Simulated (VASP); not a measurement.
Wanted: the native input for a VASP 6.6.1 run.

```yaml
Task: single point
Functional: RPBE
Potentials_or_basis: VASP PAW PBE potentials, release 64 (Cr_pv)
Cutoff: 520 eV
k_mesh: 19 × 19 × 5
Occupations: fermi-dirac, width 0.1 eV
Spin: no spin polarisation
Dipole_correction: no
Further_INCAR_settings: ALGO = Normal; EDIFF = 1e-06; NBANDS = 32
```

The structure of Cr lies in POSCAR:

```
Cr
1.0
    2.5195407505      0.0000000000      0.0000000000
   -1.2597703752      2.1819862958      0.0000000000
    0.0000000000      0.0000000000      8.8542024369
Cr
4
Direct
    1.0000000000      1.0000000000      1.0000000000
    0.0000000000      0.0000000000      0.5000000000
    0.3333333333      0.6666666667      0.2500000000
    0.6666666667      0.3333333333      0.7500000000
```

One way to write it, as run:

INCAR

```
SYSTEM = Cr
  ALGO = Normal
  EDIFF = 1E-6
  ENCUT = 520
  GGA = RP
  ISIF = 2
  ISMEAR = -1
  LASPH = .TRUE.
  LCHARG = .FALSE.
  LREAL = .FALSE.
  LWAVE = .FALSE.
  NBANDS = 32
  NELM = 80
  PREC = Accurate
  SIGMA = 0.1
```

KPOINTS

```
k-points
0
G
  19 19 5
  0 0 0
```

Potentials or basis: VASP PAW PBE potentials, release 64 (Cr_pv).

Command:

```bash
$ cat potpaw_PBE.64/Cr_pv/POTCAR > POTCAR
$ mpirun -np 1 vasp_std > vasp.out
```

Results of the run:

- Pressure: -0.4 GPa
- Band gap on the k mesh: zero (band 24 reaches 11.11 eV, above the bottom of band 25 at 9.86 eV)

Caveat: the PAW data sets were made with another functional, which shifts forces and pressure a little; the run has no spin polarisation.

Wall time 86 s on 1 thread of AMD EPYC 9R45 (Zen 5), with other jobs on the host, peak memory 0.23 GiB.
